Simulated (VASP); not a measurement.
# Sn4P (Pm-3m) in VASP: relaxation of cell and atoms with PBE

Aim: the relaxation of cell and atoms of Sn4P with PBE.

Everything below comes from runs of VASP 6.6.1. Logs are shortened: lines on timing, memory, paths and dates and some standing lists are left out, and cuts for length are marked.

## (1) The cell of the first run

The structure is cubic, space group Pm-3m (No. 221). The conventional cell has a = 5.010 Å, b = 5.010 Å, c = 5.010 Å, α = 90.00°, β = 90.00°, γ = 90.00°. Sn (site symmetry 4/mmm) has 2 P at 2.50 Å within 3.3 Å. Within 4.7 Å of Sn (site symmetry m-3m) lie 12 Sn at 3.54 Å and 8 P at 4.34 Å. P (site symmetry m-3m) has 6 Sn at 2.50 Å within 3.3 Å.

## (2) Relaxation of cell and atoms, PBE

The input, INCAR:

```
SYSTEM = Sn4P
  PREC = Accurate
  ENCUT = 500
  EDIFF = 1E-7
  ISMEAR = 0
  SIGMA = 0.2
  LREAL = .FALSE.
  LASPH = .TRUE.
  NELM = 120
  ALGO = Normal
  ISIF = 3
  LWAVE = .FALSE.
  LCHARG = .FALSE.
  GGA = PE
  IBRION = 2
  NSW = 36
  EDIFFG = -0.08
  GGA_COMPAT = .FALSE.
  NELMIN = 4
```

The input, KPOINTS:

```
regular mesh
0
G
  3 3 3
  0 0 0
```

The input, POSCAR:

```
Sn4P
1.0
    5.0100000000      0.0000000000      0.0000000000
    0.0000000000      5.0100000000      0.0000000000
    0.0000000000      0.0000000000      5.0100000000
Sn P
4 1
Direct
    0.0000000000      0.5000000000      0.5000000000
    0.5000000000      0.0000000000      0.5000000000
    0.5000000000      0.5000000000      0.0000000000
    0.0000000000      0.0000000000      0.0000000000
    0.5000000000      0.5000000000      0.5000000000
```

Potentials or basis: VASP PAW PBE potentials, release 64 (Sn_d, P).

The run is started by

```console
$ cat potpaw_PBE.64/Sn_d/POTCAR potpaw_PBE.64/P/POTCAR > POTCAR
$ mpirun -np 1 vasp_std > vasp.out
```

OUTCAR:

```text
SYSTEM = Sn4P
   PREC = Accurate
   ENCUT = 500
   EDIFF = 1E-7
   ISMEAR = 0
   LREAL = .FALSE.
   LASPH = .TRUE.
   NELM = 120
   ISIF = 3
   GGA = PE
   IBRION = 2
   NSW = 36
   EDIFFG = -0.08
   NELMIN = 4

 ion  position               nearest neighbor table
   1  0.000  0.500  0.500-   5 2.50   5 2.50   4 3.54   2 3.54   3 3.54   4 3.54   2 3.54   4 3.54
                             4 3.54   2 3.54   3 3.54   3 3.54   3 3.54   2 3.54
   2  0.500  0.000  0.500-   5 2.50   5 2.50   4 3.54   1 3.54   3 3.54   4 3.54   1 3.54   3 3.54
                             3 3.54   3 3.54   1 3.54   4 3.54   4 3.54   1 3.54
   3  0.500  0.500  0.000-   5 2.50   5 2.50   4 3.54   1 3.54   1 3.54   2 3.54   2 3.54   2 3.54
                             4 3.54   2 3.54   1 3.54   4 3.54   1 3.54   4 3.54
   4  0.000  0.000  0.000-   1 3.54   2 3.54   3 3.54   1 3.54   2 3.54   1 3.54   3 3.54   1 3.54
                             2 3.54   3 3.54   2 3.54   3 3.54
   5  0.500  0.500  0.500-   1 2.50   2 2.50   3 2.50   3 2.50   2 2.50   1 2.50

  LATTYP: Found a simple cubic cell.
 ALAT       =     5.0100000000

  Lattice vectors:

 A1 = (   5.0100000000,   0.0000000000,   0.0000000000)
 A2 = (   0.0000000000,   5.0100000000,   0.0000000000)
 A3 = (   0.0000000000,   0.0000000000,   5.0100000000)

Analysis of symmetry for initial positions (statically):
=====================================================================
 Subroutine PRICEL returns:
 Original cell was already a primitive cell.

 Routine SETGRP: Setting up the symmetry group for a
 simple cubic supercell.

 Subroutine GETGRP returns: Found 48 space group operations
 (whereof 48 operations were pure point group operations)
 out of a pool of 48 trial point group operations.

The static configuration has the point symmetry O_h .

Analysis of symmetry for dynamics (positions and initial velocities):
=====================================================================
 Subroutine PRICEL returns:
 Original cell was already a primitive cell.

 Routine SETGRP: Setting up the symmetry group for a
 simple cubic supercell.

 Subroutine GETGRP returns: Found 48 space group operations
 (whereof 48 operations were pure point group operations)
 out of a pool of 48 trial point group operations.

The dynamic configuration has the point symmetry O_h .

 Subroutine INISYM returns: Found 48 space group operations
 (whereof 48 operations are pure point group operations),
 and found     1 'primitive' translations

----------------------------------------------------------------------------------------

                                     Primitive cell

  volume of cell :     125.7515

  direct lattice vectors                    reciprocal lattice vectors
     5.010000000  0.000000000  0.000000000     0.199600798  0.000000000  0.000000000
     0.000000000  5.010000000  0.000000000     0.000000000  0.199600798  0.000000000
     0.000000000  0.000000000  5.010000000     0.000000000  0.000000000  0.199600798

  length of vectors
     5.010000000  5.010000000  5.010000000     0.199600798  0.199600798  0.199600798

  position of ions in fractional coordinates (direct lattice)
     0.000000000  0.500000000  0.500000000
     0.500000000  0.000000000  0.500000000
     0.500000000  0.500000000  0.000000000
     0.000000000  0.000000000  0.000000000
     0.500000000  0.500000000  0.500000000

  ion indices of the primitive-cell ions
   primitive index   ion index
                 1           1
                 2           2
                 3           3
                 4           4
                 5           5

----------------------------------------------------------------------------------------

 KPOINTS: regular mesh

Automatic generation of k-mesh.
 Grid dimensions read from file:
 generate k-points for:    3    3    3

 Generating k-lattice:

  Cartesian coordinates                     Fractional coordinates (reciprocal lattice)
     0.066533599  0.000000000  0.000000000     0.333333333  0.000000000  0.000000000
     0.000000000  0.066533599  0.000000000     0.000000000  0.333333333  0.000000000
     0.000000000  0.000000000  0.066533599     0.000000000  0.000000000  0.333333333

  Length of vectors
     0.066533599  0.066533599  0.066533599

  Shift w.r.t. Gamma in fractional coordinates (k-lattice)
     0.000000000  0.000000000  0.000000000

 Subroutine IBZKPT returns following result:
 ===========================================

 Found      4 irreducible k-points:

 Following reciprocal coordinates:
            Coordinates               Weight
  0.000000  0.000000  0.000000      1.000000
  0.333333  0.000000  0.000000      6.000000
  0.333333  0.333333  0.000000     12.000000
  0.333333  0.333333  0.333333      8.000000
   k-points           NKPTS =      4   k-points in BZ     NKDIM =      4   number of bands    NBANDS=     36
   number of dos      NEDOS =    301   number of ions     NIONS =      5
   total plane-waves  NPLWV =  64000
   dimension x,y,z NGX =    40 NGY =   40 NGZ =   40
   dimension x,y,z NGXF=    80 NGYF=   80 NGZF=   80
   ions per type =               4   1
   NGX,Y,Z   is equivalent  to a cutoff of  13.27, 13.27, 13.27 a.u.
   NGXF,Y,Z  is equivalent  to a cutoff of  26.55, 26.55, 26.55 a.u.
 SYSTEM =  Sn4P
   PREC   = accura    normal or accurate (medium, high low for compatibility)
   ISTART =      0    job   : 0-new  1-cont  2-samecut
   ICHARG =      2    charge: 1-file 2-atom 10-const
   ISPIN  =      1    spin polarized calculation?
   LNONCOLLINEAR =      F non collinear calculations
   LSORBIT =      F    spin-orbit coupling
   LASPH  =      T    aspherical Exc in radial PAW
   ENCUT  =  500.0 eV  36.75 Ry    6.06 a.u.   9.13  9.13  9.13*2*pi/ulx,y,z
   NELM   =    120;   NELMIN=  4; NELMDL= -5     # of ELM steps
   EDIFF  = 0.1E-06   stopping-criterion for ELM
   LREAL  =      F    real-space projection
   EDIFFG = -.8E-01   stopping-criterion for IOM
   NSW    =     36    number of steps for IOM
   IBRION =      2    ionic relax: 0-MD 1-quasi-New 2-CG
   NFREE  =      1    steps in history (QN), initial steepest desc. (CG)
   ISIF   =      3    stress and relaxation
   ISYM   =      2    0-nonsym 1-usesym 2-fastsym
   POTIM  = 0.5000    time-step for ionic-motion
   TEBEG  =    0.0;   TEEND  =   0.0 temperature during run
   PSTRESS=    0.0 pullay stress
   NELECT =      61.0000    total number of electrons
   NUPDOWN=      -1.0000    fix difference up-down
   EMIN   =  10.00;   EMAX   =-10.00  energy-range for DOS
   EFERMI =   0.00;   METHOD = LEGACY
   ISMEAR =     0;   SIGMA  =   0.20  broadening in eV -4-tet -1-fermi 0-gaus
   EFERMI_NEDOS =   21; number of points for ismear=-14 and -15
   IALGO  =     38    algorithm
   IMIX   =      4    mixing-type and parameters
     AMIX     =   0.40;   BMIX     =  1.00
     AMIX_MAG =   1.60;   BMIX_MAG =  1.00
  volume/ion in A,a.u.               =      25.15       169.72
  Fermi-wavevector in a.u.,A,eV,Ry     =   1.286314  2.430781 22.512256  1.654604
  Thomas-Fermi vector in A             =   2.418396
   LORBIT       =      0    0 simple, 1 ext, 2 COOP (PROOUT), +10 PAW based schemes
   GGA     = PE    functional components
   LHFCALC =     F    Hartree Fock is set to
   AEXX    =    0.0000 exact exchange contribution
   IVDW    =     0    specifies the selected vdW correction
   LEPSILON=     F    determine dielectric tensor
   LRPA    =     F    only Hartree local field effects (RPA)
 conjugate gradient relaxation of ions
 non-spin polarized calculation
 Gauss-broadening in eV      SIGMA  =   0.20
  energy-cutoff  :      500.00
  volume of cell :      125.75
 maximum number of plane-waves:      3217
 NGX is ok and might be reduce to    40

--------------------------------------- Ionic step        1  -------------------------------------------

 number of electron      61.0000016 magnetization

 Free energy of the ion-electron system (eV)
  ---------------------------------------------------
  ext. energy  EPLUGINS =         0.00000000
  ---------------------------------------------------
  free energy    TOTEN  =       -18.01076267 eV

  energy without entropy =      -17.91650216  energy(sigma->0) =      -17.96363242

 E-fermi :   7.4440     XC(G=0): -10.2742

 val. band max:        7.4065298393   @ k =   0.3333   0.3333   0.0000
 cond. band min:       7.8479933247   @ k =   0.3333   0.3333   0.0000
 fundamental gap:      0.4414634854
 Fermi energy:         7.4439574215

 k-point     1 :       0.0000    0.0000    0.0000
  band No.  band energies     occupation
      1     -13.7048      2.00000
      2     -13.5889      2.00000
      3     -13.5889      2.00000
      4     -13.5889      2.00000
      5     -13.5837      2.00000
      6     -13.5837      2.00000
[... 28 lines left out ...]
     35      12.1339      0.00000
     36      12.1339      0.00000
[... 176 lines left out ...]
 POSITION                                       TOTAL-FORCE (eV/Angst)
 -----------------------------------------------------------------------------------
     -0.00000      2.71220      2.71220        -0.000000      0.000000      0.000000
      2.71220     -0.00000      2.71220        -0.000000      0.000000      0.000000
      2.71220      2.71220     -0.00000         0.000000     -0.000000      0.000000
      0.00000      0.00000      0.00000        -0.000000     -0.000000      0.000000
      2.71220      2.71220      2.71220         0.000000     -0.000000      0.000000
 -----------------------------------------------------------------------------------
    total drift:                               -0.000000     -0.000000     -0.000000

  FREE ENERGIE OF THE ION-ELECTRON SYSTEM (eV)
  ---------------------------------------------------
  free  energy   TOTEN  =       -18.7479725751 eV

  energy  without entropy=      -18.6466192432  energy(sigma->0) =      -18.69729591

--------------------------------------- Ionic step        3  -------------------------------------------

 number of electron      61.0000068 magnetization

 Free energy of the ion-electron system (eV)
  ---------------------------------------------------
  ext. energy  EPLUGINS =         0.00000000
  ---------------------------------------------------
  free energy    TOTEN  =       -18.77353118 eV

  energy without entropy =      -18.66483993  energy(sigma->0) =      -18.71918556

 E-fermi :   5.2752     XC(G=0):  -9.4051

 val. band max:        5.1566413782   @ k =   0.3333   0.3333   0.0000
 cond. band min:       5.3201460695   @ k =   0.0000   0.0000   0.0000
 fundamental gap:      0.1635046913
 Fermi energy:         5.2751605321

 k-point     1 :       0.0000    0.0000    0.0000
  band No.  band energies     occupation
      1     -15.6840      2.00000
      2     -15.6840      2.00000
      3     -15.6840      2.00000
      4     -15.6731      2.00000
      5     -15.6731      2.00000
      6     -15.6242      2.00000
[... 28 lines left out ...]
     35      10.1453      0.00000
     36      10.1453      0.00000
[... 128 lines left out ...]
 VOLUME and BASIS-vectors are now :
 -----------------------------------------------------------------------------
  energy-cutoff  :      500.00
  volume of cell :      152.62
      direct lattice vectors                 reciprocal lattice vectors
     5.344022430  0.000000000  0.000000000     0.187124963  0.000000000 -0.000000000
    -0.000000000  5.344022430 -0.000000000    -0.000000000  0.187124963  0.000000000
     0.000000000 -0.000000000  5.344022430    -0.000000000  0.000000000  0.187124963

 POSITION                                       TOTAL-FORCE (eV/Angst)
 -----------------------------------------------------------------------------------
     -0.00000      2.67201      2.67201        -0.000000      0.000000      0.000000
      2.67201     -0.00000      2.67201        -0.000000      0.000000      0.000000
      2.67201      2.67201     -0.00000         0.000000     -0.000000      0.000000
      0.00000      0.00000      0.00000        -0.000000     -0.000000      0.000000
      2.67201      2.67201      2.67201         0.000000     -0.000000      0.000000
 -----------------------------------------------------------------------------------
    total drift:                               -0.000000     -0.000000     -0.000000

  FREE ENERGIE OF THE ION-ELECTRON SYSTEM (eV)
  ---------------------------------------------------
  free  energy   TOTEN  =       -18.7735311835 eV

  energy  without entropy=      -18.6648399267  energy(sigma->0) =      -18.71918556

 reached required accuracy - stopping structural energy minimisation
```

It took 1.7 min on 1 thread of Intel Xeon 8481C, shared host; peak memory 0.25 GiB.

Results:

| Quantity | Value |
| --- | --- |
| Free energy | -18.7735 eV |
| Relaxed volume | 30.52 Å³/atom |
| Relaxed cell | a = 5.344 Å, b = 5.344 Å, c = 5.344 Å, α = 90.00°, β = 90.00°, γ = 90.00° |
| Space group after relaxing (to 0.1 Å) | Pm-3m (No. 221) |
| Energy gained by relaxing | 152.6 meV/atom |
| Ionic steps | 3 |
| Pressure after relaxing | 0.2 GPa |
| Band gap on the k mesh | zero (an odd number of electrons rules out a gap without spin polarisation) |

The path:
| step | energy change (eV) | largest force (eV/Å) | pressure (GPa) | volume (Å³) |
| --- | --- | --- | --- | --- |
| 1 | 0.0000 | 0.0000 | 10.92 | 125.75 |
| 2 | -0.7372 | 0.0000 | -1.28 | 159.61 |
| 3 | -0.7628 | 0.0000 | 0.16 | 152.62 |

Final structure:
```yaml
crystal:
  lattice:
    - [5.34402, 0.00000, 0.00000]
    - [0.00000, 5.34402, 0.00000]
    - [0.00000, 0.00000, 5.34402]
  atoms:
    - { symbol: Sn, position: [0.00000, 0.50000, 0.50000] }
    - { symbol: Sn, position: [0.50000, 0.00000, 0.50000] }
    - { symbol: Sn, position: [0.50000, 0.50000, 0.00000] }
    - { symbol: Sn, position: [0.00000, 0.00000, 0.00000] }
    - { symbol: P, position: [0.50000, 0.50000, 0.50000] }
```

Levels at points of the mesh, in eV from the Fermi level:
```tsv
k point	band 28	band 29	band 30	band 31	band 32	band 33
(0.00, 0.00, 0.00)	-2.85	0.04	0.04	0.04	2.05	2.05
```

Caveat: the k points lie up to 0.39 Å⁻¹ apart in the final cell, too coarse for converged energies and pressures of a metal; the volume moved by over 15 % at a fixed basis, so the end points are rough; spin-orbit coupling is left out, which moves the levels of the heavy elements.

The gap in the log of VASP goes by the Fermi energy; the results here count the filled bands.